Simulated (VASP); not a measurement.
# Al2Au (Fm-3m) in VASP: single point with LDA

Aim: the single point of Al2Au with LDA.

Everything below comes from runs of VASP 6.6.1. Logs are shortened: lines on timing, memory, paths and dates and some standing lists are left out, and cuts for length are marked.

## 1. The cell of the first run

It takes space group Fm-3m (No. 225, cubic). The conventional cell has a = 6.000 Å, b = 6.000 Å, c = 6.000 Å, α = 90.00°, β = 90.00°, γ = 90.00°. Within 3.4 Å of Al (site symmetry -43m) lie 4 Au at 2.60 Å and 6 Al at 3.00 Å. Au (site symmetry m-3m) has 8 Al at 2.60 Å within 3.4 Å.

## 2. Single point, LDA

File INCAR:

```
PREC = Accurate ; ENCUT = 500
EDIFF = 1E-6 ; ISMEAR = 1
SIGMA = 0.01 ; LREAL = F
LASPH = T ; NELM = 120
ALGO = Normal ; ISIF = 2
LWAVE = F ; LCHARG = F
NBANDS = 16 ; ISYM = 0
GGA_COMPAT = F
```

File KPOINTS:

```
Automatic mesh
0
Gamma
  5 5 5
  0.5 0.5 0.5
```

File POSCAR:

```
Al2Au
1.0
    4.2426410000      0.0000000000      0.0000000000
    2.1213205000      3.6742348851      0.0000000000
    2.1213205000      1.2247449617      3.4641018706
Al Au
2 1
Direct
    0.2500000000      0.2500000000      0.2500000000
    0.7500000000      0.7500000000      0.7500000000
    0.0000000000      0.0000000000      0.0000000000
```

Potentials or basis: VASP PAW LDA potentials, release 64 (Al, Au).

Run with:

```bash
cat potpaw_LDA.64/Al/POTCAR potpaw_LDA.64/Au/POTCAR > POTCAR
mpirun -np 1 vasp_std > vasp.out
```

OUTCAR:

```text
PREC = Accurate
   ENCUT = 500
   EDIFF = 1E-6
   ISMEAR = 1
   LREAL = F
   LASPH = T
   NELM = 120
   ISIF = 2
   ISYM = 0

 ion  position               nearest neighbor table
   1  0.250  0.250  0.250-   3 2.60   3 2.60   3 2.60   3 2.60   2 3.00   2 3.00   2 3.00   2 3.00
                             2 3.00   2 3.00
   2  0.750  0.750  0.750-   3 2.60   3 2.60   3 2.60   3 2.60   1 3.00   1 3.00   1 3.00   1 3.00
                             1 3.00   1 3.00
   3  0.000  0.000  0.000-   2 2.60   1 2.60   2 2.60   1 2.60   2 2.60   1 2.60   2 2.60   1 2.60

IMPORTANT INFORMATION: All symmetrisations will be switched off!
NOSYMM: (Re-)initialisation of all symmetry stuff for point group C_1.

----------------------------------------------------------------------------------------

                                     Primitive cell

  volume of cell :      54.0000

  direct lattice vectors                    reciprocal lattice vectors
     4.242641000  0.000000000  0.000000000     0.235702243 -0.136082753 -0.096225038
     2.121320500  3.674234885  0.000000000     0.000000000  0.272165507 -0.096225038
     2.121320500  1.224744962  3.464101871     0.000000000  0.000000000  0.288675113

  length of vectors
     4.242641000  4.242641000  4.242641000     0.288675113  0.288675113  0.288675113

  position of ions in fractional coordinates (direct lattice)
     0.250000000  0.250000000  0.250000000
     0.750000000  0.750000000  0.750000000
     0.000000000  0.000000000  0.000000000

  ion indices of the primitive-cell ions
   primitive index   ion index
                 1           1
                 2           2
                 3           3

----------------------------------------------------------------------------------------

 KPOINTS: Automatic mesh

Automatic generation of k-mesh.
 Grid dimensions read from file:
 generate k-points for:    5    5    5

 Generating k-lattice:

  Cartesian coordinates                     Fractional coordinates (reciprocal lattice)
     0.047140449 -0.027216551 -0.019245008     0.200000000  0.000000000  0.000000000
     0.000000000  0.054433101 -0.019245008     0.000000000  0.200000000  0.000000000
     0.000000000  0.000000000  0.057735023     0.000000000  0.000000000  0.200000000

  Length of vectors
     0.057735023  0.057735023  0.057735023

  Shift w.r.t. Gamma in fractional coordinates (k-lattice)
     0.500000000  0.500000000  0.500000000

 Subroutine IBZKPT returns following result:
 ===========================================

 Found    252 irreducible k-points:

 Following reciprocal coordinates:
            Coordinates               Weight
  0.100000  0.100000  0.100000      2.000000
  0.100000  0.000000  0.000000      2.000000
  0.000000  0.000000 -0.100000      2.000000
  0.000000  0.100000 -0.000000      2.000000
  0.300000  0.100000  0.100000      2.000000
  0.100000  0.300000  0.100000      2.000000
[... 16 lines left out ...]
  0.000000  0.400000 -0.100000      2.000000
  0.400000  0.000000 -0.100000      2.000000
 [... further k-points ...]
   k-points           NKPTS =    252   k-points in BZ     NKDIM =    252   number of bands    NBANDS=     16
   number of dos      NEDOS =    301   number of ions     NIONS =      3
   total plane-waves  NPLWV =  32768
   dimension x,y,z NGX =    32 NGY =   32 NGZ =   32
   dimension x,y,z NGXF=    64 NGYF=   64 NGZF=   64
   ions per type =               2   1
   NGX,Y,Z   is equivalent  to a cutoff of  12.54, 12.54, 12.54 a.u.
   NGXF,Y,Z  is equivalent  to a cutoff of  25.08, 25.08, 25.08 a.u.
 SYSTEM =  unknown system
   PREC   = accura    normal or accurate (medium, high low for compatibility)
   ISTART =      0    job   : 0-new  1-cont  2-samecut
   ICHARG =      2    charge: 1-file 2-atom 10-const
   ISPIN  =      1    spin polarized calculation?
   LNONCOLLINEAR =      F non collinear calculations
   LSORBIT =      F    spin-orbit coupling
   LASPH  =      T    aspherical Exc in radial PAW
   ENCUT  =  500.0 eV  36.75 Ry    6.06 a.u.   7.74  7.74  7.74*2*pi/ulx,y,z
   NELM   =    120;   NELMIN=  2; NELMDL= -5     # of ELM steps
   EDIFF  = 0.1E-05   stopping-criterion for ELM
   LREAL  =      F    real-space projection
   EDIFFG = 0.1E-04   stopping-criterion for IOM
   NSW    =      0    number of steps for IOM
   IBRION =     -1    ionic relax: 0-MD 1-quasi-New 2-CG
   NFREE  =      0    steps in history (QN), initial steepest desc. (CG)
   ISIF   =      2    stress and relaxation
   ISYM   =      0    0-nonsym 1-usesym 2-fastsym
   POTIM  = 0.5000    time-step for ionic-motion
   TEBEG  =    0.0;   TEEND  =   0.0 temperature during run
   PSTRESS=    0.0 pullay stress
   NELECT =      17.0000    total number of electrons
   NUPDOWN=      -1.0000    fix difference up-down
   EMIN   =  10.00;   EMAX   =-10.00  energy-range for DOS
   EFERMI =   0.00;   METHOD = LEGACY
   ISMEAR =     1;   SIGMA  =   0.01  broadening in eV -4-tet -1-fermi 0-gaus
   EFERMI_NEDOS =   21; number of points for ismear=-14 and -15
   IALGO  =     38    algorithm
   IMIX   =      4    mixing-type and parameters
     AMIX     =   0.40;   BMIX     =  1.00
     AMIX_MAG =   1.60;   BMIX_MAG =  1.00
  volume/ion in A,a.u.               =      18.00       121.47
  Fermi-wavevector in a.u.,A,eV,Ry     =   1.113679  2.104547 16.875033  1.240280
  Thomas-Fermi vector in A             =   2.250266
   LORBIT       =      0    0 simple, 1 ext, 2 COOP (PROOUT), +10 PAW based schemes
   GGA     = CA    functional components
   LHFCALC =     F    Hartree Fock is set to
   AEXX    =    0.0000 exact exchange contribution
   IVDW    =     0    specifies the selected vdW correction
   LEPSILON=     F    determine dielectric tensor
   LRPA    =     F    only Hartree local field effects (RPA)
 non-spin polarized calculation
 Methfessel and Paxton  Order N= 1 SIGMA  =   0.01
  energy-cutoff  :      500.00
  volume of cell :       54.00
 maximum number of plane-waves:      1390
   NGX = 15   NGY = 15   NGZ = 15

 number of electron      17.0000001 magnetization

 Free energy of the ion-electron system (eV)
  ---------------------------------------------------
  ext. energy  EPLUGINS =         0.00000000
  ---------------------------------------------------
  free energy    TOTEN  =       -14.28002170 eV

  energy without entropy =      -14.27989025  energy(sigma->0) =      -14.27997788

 E-fermi :   7.6608     XC(G=0): -10.7160

 val. band max:        7.6598189410   @ k =  -0.4000  -0.0000  -0.1000
 cond. band min:       7.7091486570   @ k =   0.0000  -0.4000  -0.1000
 fundamental gap:      0.0493297160
 Fermi energy:         7.6608088535

 k-point     1 :       0.1000    0.1000    0.1000
  band No.  band energies     occupation
      1      -2.8188      2.00000
      2       0.9306      2.00000
      3       1.0068      2.00000
      4       1.0068      2.00000
      5       1.9326      2.00000
      6       1.9326      2.00000
[... 8 lines left out ...]
     15      12.9983      0.00000
     16      13.0339      0.00000

 k-point     2 :       0.1000    0.0000    0.0000
  band No.  band energies     occupation
      1      -2.8188      2.00000
      2       0.9306      2.00000
      3       1.0068      2.00000
      4       1.0068      2.00000
      5       1.9326      2.00000
      6       1.9326      2.00000
[... 8 lines left out ...]
     15      12.9983      0.00000
     16      13.0339      0.00000

 k-point     3 :       0.0000    0.0000   -0.1000
  band No.  band energies     occupation
      1      -2.8188      2.00000
      2       0.9306      2.00000
      3       1.0068      2.00000
      4       1.0068      2.00000
      5       1.9326      2.00000
      6       1.9326      2.00000
[... 8 lines left out ...]
     15      12.9983      0.00000
     16      13.0339      0.00000

 k-point     4 :       0.0000    0.1000   -0.0000
  band No.  band energies     occupation
      1      -2.8188      2.00000
      2       0.9306      2.00000
      3       1.0068      2.00000
      4       1.0068      2.00000
      5       1.9326      2.00000
      6       1.9326      2.00000
[... 8 lines left out ...]
     15      12.9983      0.00000
     16      13.0339      0.00000

 k-point     5 :       0.3000    0.1000    0.1000
  band No.  band energies     occupation
      1      -2.1464      2.00000
      2       0.7551      2.00000
      3       1.1482      2.00000
      4       1.1511      2.00000
      5       1.8607      2.00000
      6       1.9969      2.00000
[... 8 lines left out ...]
     15      13.6251      0.00000
     16      15.5251      0.00000

 k-point     6 :       0.1000    0.3000    0.1000
  band No.  band energies     occupation
      1      -2.1464      2.00000
      2       0.7551      2.00000
      3       1.1482      2.00000
      4       1.1511      2.00000
      5       1.8607      2.00000
      6       1.9969      2.00000
[... 8 lines left out ...]
     15      13.6251      0.00000
     16      15.5251      0.00000

 k-point     7 :       0.1000    0.1000    0.3000
  band No.  band energies     occupation
      1      -2.1464      2.00000
      2       0.7551      2.00000
      3       1.1482      2.00000
      4       1.1511      2.00000
      5       1.8607      2.00000
      6       1.9969      2.00000
[... 8 lines left out ...]
     15      13.6251      0.00000
     16      15.5251      0.00000

 k-point     8 :       0.1000    0.0000   -0.2000
  band No.  band energies     occupation
      1      -2.1464      2.00000
      2       0.7551      2.00000
      3       1.1482      2.00000
      4       1.1511      2.00000
      5       1.8607      2.00000
      6       1.9969      2.00000
[... 8 lines left out ...]
     15      13.6251      0.00000
     16      15.5251      0.00000

 k-point     9 :       0.3000    0.2000    0.2000
  band No.  band energies     occupation
      1      -2.1464      2.00000
      2       0.7551      2.00000
      3       1.1482      2.00000
      4       1.1511      2.00000
      5       1.8607      2.00000
      6       1.9969      2.00000
[... 8 lines left out ...]
     15      13.6251      0.00000
     16      15.5251      0.00000
[... 172 lines left out ...]
 k-point    19 :       0.1000    0.1000    0.5000
  band No.  band energies     occupation
      1      -0.9400      2.00000
      2       0.8467      2.00000
      3       1.2650      2.00000
      4       1.2734      2.00000
      5       1.9902      2.00000
      6       2.0638      2.00000
[... 8 lines left out ...]
     15      15.5514      0.00000
     16      16.9384      0.00000

 k-point    20 :       0.1000    0.0000   -0.4000
  band No.  band energies     occupation
      1      -0.9400      2.00000
      2       0.8467      2.00000
      3       1.2650      2.00000
      4       1.2734      2.00000
      5       1.9902      2.00000
      6       2.0638      2.00000
[... 8 lines left out ...]
     15      15.5514      0.00000
     16      16.9384      0.00000

 k-point    21 :       0.5000    0.4000    0.4000
  band No.  band energies     occupation
      1      -0.9400      2.00000
      2       0.8467      2.00000
      3       1.2650      2.00000
      4       1.2734      2.00000
      5       1.9902      2.00000
      6       2.0638      2.00000
[... 8 lines left out ...]
     15      15.5514      0.00000
     16      16.9384      0.00000

 k-point    22 :       0.1000   -0.4000    0.0000
  band No.  band energies     occupation
      1      -0.9400      2.00000
      2       0.8467      2.00000
      3       1.2650      2.00000
      4       1.2734      2.00000
      5       1.9902      2.00000
      6       2.0638      2.00000
[... 8 lines left out ...]
     15      15.5514      0.00000
     16      16.9384      0.00000

 k-point    23 :       0.0000    0.4000   -0.1000
  band No.  band energies     occupation
      1      -0.9400      2.00000
      2       0.8467      2.00000
      3       1.2650      2.00000
      4       1.2734      2.00000
      5       1.9902      2.00000
      6       2.0638      2.00000
[... 8 lines left out ...]
     15      15.5514      0.00000
     16      16.9384      0.00000

 k-point    24 :       0.4000    0.0000   -0.1000
  band No.  band energies     occupation
      1      -0.9400      2.00000
      2       0.8467      2.00000
      3       1.2650      2.00000
      4       1.2734      2.00000
      5       1.9902      2.00000
      6       2.0638      2.00000
[... 8 lines left out ...]
     15      15.5514      0.00000
     16      16.9384      0.00000

 [... further k-points ...]

------------------------ aborting loop because EDIFF is reached ----------------------------------------

  FORCE on cell =-STRESS in cart. coord.  units (eV):
  Direction    XX          YY          ZZ          XY          YZ          ZX
  --------------------------------------------------------------------------------------
  -------------------------------------------------------------------------------------
  Total       -0.7548680     -0.7548674     -0.7548753     -0.0000022     -0.0000002     -0.0000015
  in kB      -22.3968923    -22.3968736    -22.3971065     -0.0000643     -0.0000048     -0.0000433
  external PRESSURE =     -22.3969575 kB  Pullay stress =       0.0000000 kB

 VOLUME and BASIS-vectors are now :
 -----------------------------------------------------------------------------
  energy-cutoff  :      500.00
  volume of cell :       54.00
      direct lattice vectors                 reciprocal lattice vectors
     4.242641000  0.000000000  0.000000000     0.235702243 -0.136082753 -0.096225038
     2.121320500  3.674234885  0.000000000     0.000000000  0.272165507 -0.096225038
     2.121320500  1.224744962  3.464101871     0.000000000  0.000000000  0.288675113

 POSITION                                       TOTAL-FORCE (eV/Angst)
 -----------------------------------------------------------------------------------
      2.12132      1.22474      0.86603        -0.000000      0.000000      0.000001
      6.36396      3.67423      2.59808         0.000000     -0.000000     -0.000001
      0.00000      0.00000      0.00000         0.000000      0.000000     -0.000000
 -----------------------------------------------------------------------------------
    total drift:                                0.000000     -0.000000     -0.000000

  FREE ENERGIE OF THE ION-ELECTRON SYSTEM (eV)
  ---------------------------------------------------
  free  energy   TOTEN  =       -14.2800217020 eV

  energy  without entropy=      -14.2798902460  energy(sigma->0) =      -14.27997788
```

Wall time 98 s (1 thread of Intel Xeon (Emerald Rapids), shared host); peak memory 0.31 GiB.

Results:

* Free energy: -14.2800 eV
* Pressure: -2.2 GPa
* Band gap on the k mesh: zero (an odd number of electrons rules out a gap without spin polarisation)

Caveat: the k points lie up to 0.36 Å⁻¹ apart, too coarse for converged energies and pressures of a metal; spin-orbit coupling is left out, which moves the levels of the heavy elements.

The gap in the log of VASP goes by the Fermi energy; the results here count the filled bands.